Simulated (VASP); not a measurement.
Zr2NbTe4, 7 atoms in the cell. The structure is tetragonal, space group P-42m (No. 111). The conventional cell has a = 6.268 Å, b = 6.268 Å, c = 6.604 Å, α = 90.00°, β = 90.00°, γ = 90.00°. Within 3.7 Å of Zr (site symmetry 222) lie 4 Te at 2.82 Å and 2 Nb at 3.13 Å. Nb (site symmetry -42m) has 4 Te at 2.80 Å and 4 Zr at 3.13 Å within 3.7 Å. Te (site symmetry m) has 1 Nb at 2.80 Å and 2 Zr at 2.82 Å within 3.7 Å. The cell was generated, and may not be a known phase.

- Program: VASP 6.6.1
- Task: single point
- Functional: PBE
- Potentials or basis: VASP PAW PBE potentials, release 64 (Zr_sv, Nb_sv, Te)
- Cutoff: 500 eV
- k mesh: 3 × 3 × 3
- Occupations: gaussian, width 0.2 eV
- Spin: no spin polarisation
- Dipole correction: no
- Further INCAR settings: ALGO = Normal; EDIFF = 1e-06; NBANDS = 40

Potentials or basis: VASP PAW PBE potentials, release 64 (Zr_sv, Nb_sv, Te).

Run with:

```bash
$ cat potpaw_PBE.64/Zr_sv/POTCAR potpaw_PBE.64/Nb_sv/POTCAR potpaw_PBE.64/Te/POTCAR > POTCAR
$ mpirun -np 1 vasp_std > vasp.out
```

Hardware: 1 thread of Intel Xeon 8481C, on a shared host.

How long does it take, and how much memory?

Run time: 100 s on 1 thread of Intel Xeon 8481C, on a shared host, peak memory 0.36 GiB. Counts: scf iterations 15, k points 6.
